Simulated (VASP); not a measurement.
# TiPd in VASP: a series of runs

The runs below take TiPd through single point, with PBEsol.

All numbers are computed with VASP 6.6.1; they aren't measurements. Logs are shortened: lines on timing, memory, paths and dates and some standing lists are left out, and cuts for length are marked.

## Step 1: The cell of the first run

The cell holds a slab with vacuum, 4 atoms: a = 4.497 Å, b = 3.180 Å, c = 16.249 Å, α = 90.00°, β = 90.00°, γ = 90.00°.

## Step 2: Single point, PBEsol

INCAR reads:

```
  PREC = Accurate
  ENCUT = 400
  EDIFF = 1E-6
  ISMEAR = 1
  SIGMA = 0.1
  LREAL = F
  LASPH = T
  NELM = 120
  ALGO = Normal
  ISIF = 2
  LWAVE = F
  LCHARG = F
  LDIPOL = T
  IDIPOL = 3
  DIPOL = 0.5 0.5 0.500
  GGA = PS
  NBANDS = 30
  GGA_COMPAT = F
  NELMDL = -8
```

KPOINTS reads:

```
regular mesh
0
Gamma
  4 5 1
```

POSCAR reads:

```
TiPd
1.0
    4.4971991283      0.0000000000      0.0000000000
    0.0000000000      3.1800000000      0.0000000000
    0.0000000000      0.0000000000     16.2485995642
Ti Pd
2 2
Direct
    0.5000000000      0.5000000000      0.4308063579
    0.0000000000      0.5000000000      0.5691936421
    0.0000000000      0.0000000000      0.4308063579
    0.5000000000      0.0000000000      0.5691936421
```

Potentials or basis: VASP PAW PBE potentials, release 64 (Ti_sv, Pd).

The run is started by

```
> cat potpaw_PBE.64/Ti_sv/POTCAR potpaw_PBE.64/Pd/POTCAR > POTCAR
> mpirun -np 1 vasp_std > vasp.out
```

OUTCAR:

```text
PREC = Accurate
   ENCUT = 400
   EDIFF = 1E-6
   ISMEAR = 1
   LREAL = F
   LASPH = T
   NELM = 120
   ISIF = 2
   GGA = PS
   NELMDL = -8

 ion  position               nearest neighbor table
   1  0.500  0.500  0.431-   3 2.75   3 2.75   3 2.75   3 2.75   4 2.75   4 2.75
   2  0.000  0.500  0.569-   4 2.75   4 2.75   4 2.75   4 2.75   3 2.75   3 2.75
   3  0.000  0.000  0.431-   1 2.75   1 2.75   1 2.75   1 2.75   2 2.75   2 2.75   4 3.18   4 3.18

   4  0.500  0.000  0.569-   2 2.75   2 2.75   2 2.75   2 2.75   1 2.75   1 2.75   3 3.18   3 3.18

  LATTYP: Found a simple orthorhombic cell.
 ALAT       =     3.1800000000
 B/A-ratio  =     1.4142135624
 C/A-ratio  =     5.1096225045

  Lattice vectors:

 A1 = (   0.0000000000,  -3.1800000000,   0.0000000000)
 A2 = (   4.4971991283,   0.0000000000,   0.0000000000)
 A3 = (   0.0000000000,   0.0000000000,  16.2485995642)

Analysis of symmetry for initial positions (statically):
=====================================================================
 Subroutine PRICEL returns:
 Original cell was already a primitive cell.

 Routine SETGRP: Setting up the symmetry group for a
 simple orthorhombic supercell.

 Subroutine GETGRP returns: Found  8 space group operations
 (whereof  4 operations were pure point group operations)
 out of a pool of  8 trial point group operations.

The static configuration has the point symmetry C_2v.
 The point group associated with its full space group is D_2h.

Analysis of symmetry for dynamics (positions and initial velocities):
=====================================================================
 Subroutine PRICEL returns:
 Original cell was already a primitive cell.

 Routine SETGRP: Setting up the symmetry group for a
 simple orthorhombic supercell.

 Subroutine GETGRP returns: Found  8 space group operations
 (whereof  4 operations were pure point group operations)
 out of a pool of  8 trial point group operations.

The dynamic configuration has the point symmetry C_2v.
 The point group associated with its full space group is D_2h.

 Subroutine INISYM returns: Found  8 space group operations
 (whereof  4 operations are pure point group operations),
 and found     1 'primitive' translations

----------------------------------------------------------------------------------------
[... 83 lines left out ...]
   EDIFFG = 0.1E-04   stopping-criterion for IOM
   NSW    =      0    number of steps for IOM
   IBRION =     -1    ionic relax: 0-MD 1-quasi-New 2-CG
   NFREE  =      0    steps in history (QN), initial steepest desc. (CG)
   ISIF   =      2    stress and relaxation
   ISYM   =      2    0-nonsym 1-usesym 2-fastsym
   POTIM  = 0.5000    time-step for ionic-motion
   TEBEG  =    0.0;   TEEND  =   0.0 temperature during run
   PSTRESS=    0.0 pullay stress
   NELECT =      44.0000    total number of electrons
   NUPDOWN=      -1.0000    fix difference up-down
   EMIN   =  10.00;   EMAX   =-10.00  energy-range for DOS
   EFERMI =   0.00;   METHOD = LEGACY
   ISMEAR =     1;   SIGMA  =   0.10  broadening in eV -4-tet -1-fermi 0-gaus
   EFERMI_NEDOS =   21; number of points for ismear=-14 and -15
   IALGO  =     38    algorithm
   IMIX   =      4    mixing-type and parameters
     AMIX     =   0.40;   BMIX     =  1.00
     AMIX_MAG =   1.60;   BMIX_MAG =  1.00
  volume/ion in A,a.u.               =      58.09       392.03
  Fermi-wavevector in a.u.,A,eV,Ry     =   0.940078  1.776490 12.024109  0.883747
  Thomas-Fermi vector in A             =   2.067454
   LORBIT       =      0    0 simple, 1 ext, 2 COOP (PROOUT), +10 PAW based schemes
   GGA     = PS    functional components
   LHFCALC =     F    Hartree Fock is set to
   AEXX    =    0.0000 exact exchange contribution
   IVDW    =     0    specifies the selected vdW correction
   LEPSILON=     F    determine dielectric tensor
   LRPA    =     F    only Hartree local field effects (RPA)
 non-spin polarized calculation
 Methfessel and Paxton  Order N= 1 SIGMA  =   0.10
  energy-cutoff  :      400.00
  volume of cell :      232.37
 maximum number of plane-waves:      4252
 NGX is ok and might be reduce to    30

 number of electron      43.9999964 magnetization

 dipolmoment           0.000000      0.000000      0.000000 electrons x Angstroem

 Free energy of the ion-electron system (eV)
  ---------------------------------------------------
  ext. energy  EPLUGINS =         0.00000000
  ---------------------------------------------------
  free energy    TOTEN  =       -27.14919088 eV

  energy without entropy =      -27.14050078  energy(sigma->0) =      -27.14629418

 E-fermi :  -0.4699     XC(G=0):  -4.6250

 val. band max:       -0.4767822039   @ k =   0.0000   0.4000   0.0000
 cond. band min:      -0.4587240426   @ k =   0.0000   0.0000   0.0000
 fundamental gap:      0.0180581613
 Fermi energy:        -0.4699098808

 k-point     1 :       0.0000    0.0000    0.0000
  band No.  band energies     occupation
      1     -58.0256      2.00000
      2     -58.0120      2.00000
      3     -34.4373      2.00000
      4     -34.3902      2.00000
      5     -34.3715      2.00000
      6     -34.3245      2.00000
[... 286 lines left out ...]
     29       1.4668     -0.00000
     30       1.4668     -0.00000

------------------------ aborting loop because EDIFF is reached ----------------------------------------

 vacuum level on the upper side and lower side of the slab       (xc-potential included)        -0.189        -0.189

  FORCE on cell =-STRESS in cart. coord.  units (eV):
  Direction    XX          YY          ZZ          XY          YZ          ZX
  --------------------------------------------------------------------------------------
  -------------------------------------------------------------------------------------
  Total       -7.3918704     -9.9993677     -4.0642822      0.0000000      0.0000000      0.0000000
  in kB      -50.9659063    -68.9442336    -28.0226542      0.0000000      0.0000000      0.0000000
  external PRESSURE =     -49.3109314 kB  Pullay stress =       0.0000000 kB

 VOLUME and BASIS-vectors are now :
 -----------------------------------------------------------------------------
  energy-cutoff  :      400.00
  volume of cell :      232.37
      direct lattice vectors                 reciprocal lattice vectors
     4.497199128  0.000000000  0.000000000     0.222360623  0.000000000  0.000000000
     0.000000000  3.180000000  0.000000000     0.000000000  0.314465409  0.000000000
     0.000000000  0.000000000 16.248599564     0.000000000  0.000000000  0.061543765

 POSITION                                       TOTAL-FORCE (eV/Angst)
 -----------------------------------------------------------------------------------
      2.24860      1.59000      7.00000         0.000000      0.000000      0.843224
      0.00000      1.59000      9.24860         0.000000      0.000000     -0.843224
      0.00000      0.00000      7.00000         0.000000      0.000000      0.856788
      2.24860      0.00000      9.24860         0.000000      0.000000     -0.856788
 -----------------------------------------------------------------------------------
    total drift:                                0.000000     -0.000000      0.000000

  FREE ENERGIE OF THE ION-ELECTRON SYSTEM (eV)
  ---------------------------------------------------
  free  energy   TOTEN  =       -27.1491908781 eV

  energy  without entropy=      -27.1405007819  energy(sigma->0) =      -27.14629418

 vacuum level on the upper side and lower side of the slab         3.811         3.811
```

It took 2.4 min on 1 thread of Intel Xeon 8481C, shared host; peak memory 0.27 GiB.

What came out:

- Free energy: -27.1492 eV
- Largest force: 0.857 eV/Å
- Band gap on the k mesh: zero (bands 22 and 23 overlap by 0.67 eV)

Forces on the atoms (eV/Å):
```
Ti   0.000  0.000  0.843
Ti   0.000  0.000 -0.843
Pd   0.000  0.000  0.857
Pd   0.000  0.000 -0.857
```

Levels at points of the mesh, in eV from the Fermi level:
```
           k point  band 20  band 21  band 22  band 23  band 24  band 25
(0.00, 0.00, 0.00)    -1.80     0.01     0.20     0.45     0.46     0.50
(0.50, 0.00, 0.00)    -2.52    -1.00    -1.00    -0.36    -0.36     0.36
```

Caveat: the k points lie up to 0.40 Å⁻¹ apart, too coarse for converged energies and pressures of a metal; the PAW data sets were made with another functional, which shifts forces and pressure a little.

## Step 3: Single point, PBEsol

INCAR: that of step 2 with these lines changed.

```diff
@@ -11,3 +11,3 @@
   LWAVE = F
-  LCHARG = F
+  LCHARG = T
   LDIPOL = T
@@ -16,3 +16,6 @@
   GGA = PS
-  NBANDS = 30
+  LELF = T
+  LVHAR = T
+  LVACPOTAV = T
+  NBANDS = 54
   GGA_COMPAT = F
```

KPOINTS reads:

```
Automatic mesh
0
Gamma
  4 5 1
```

POSCAR reads:

```
TiPd
1.0
    4.4971991283      0.0000000000      0.0000000000
    0.0000000000      3.1800000000      0.0000000000
    0.0000000000      0.0000000000     20.7457986925
Ti Pd
4 4
Direct
    0.5000000000      0.5000000000      0.3374177154
    0.0000000000      0.5000000000      0.4458059051
    0.5000000000      0.5000000000      0.5541940949
    0.0000000000      0.5000000000      0.6625822846
    0.0000000000      0.0000000000      0.3374177154
    0.5000000000      0.0000000000      0.4458059051
    0.0000000000      0.0000000000      0.5541940949
    0.5000000000      0.0000000000      0.6625822846
```

Potentials or basis: VASP PAW PBE potentials, release 64 (Ti_sv, Pd).

The run is started by

```
> cat potpaw_PBE.64/Ti_sv/POTCAR potpaw_PBE.64/Pd/POTCAR > POTCAR
> mpirun -np 1 vasp_std > vasp.out
```

It took 6.5 min on 1 thread of Intel Xeon 8481C, shared host; peak memory 0.33 GiB.

The run converged. Its results:

```yaml
Free_energy: -57.5763 eV
Largest_force: 0.803 eV/Å
Band_gap_on_the_k_mesh: zero (bands 44 and 45 overlap by 0.70 eV)
```

Forces in eV/Å, atoms in the order of the input:
```
Ti   0.000  0.000  0.504
Ti   0.000  0.000 -0.217
Ti   0.000  0.000  0.217
Ti   0.000  0.000 -0.504
Pd   0.000  0.000  0.803
Pd   0.000  0.000 -0.103
Pd   0.000  0.000  0.103
Pd   0.000  0.000 -0.803
```

Levels at points of the mesh, in eV from the Fermi level:
| k point | band 40 | band 41 | band 42 | band 43 | band 44 | band 45 | band 46 | band 47 | band 48 | band 49 |
| --- | --- | --- | --- | --- | --- | --- | --- | --- | --- | --- |
| (0.00, 0.00, 0.00) | -1.23 | 0.04 | 0.06 | 0.19 | 0.31 | 0.34 | 0.42 | 0.46 | 0.47 | 0.52 |
| (0.50, 0.00, 0.00) | -2.52 | -1.19 | -1.19 | -0.62 | -0.62 | -0.14 | -0.14 | -0.01 | -0.01 | 0.37 |

Caveat: the k points lie up to 0.40 Å⁻¹ apart, too coarse for converged energies and pressures of a metal; the PAW data sets were made with another functional, which shifts forces and pressure a little.
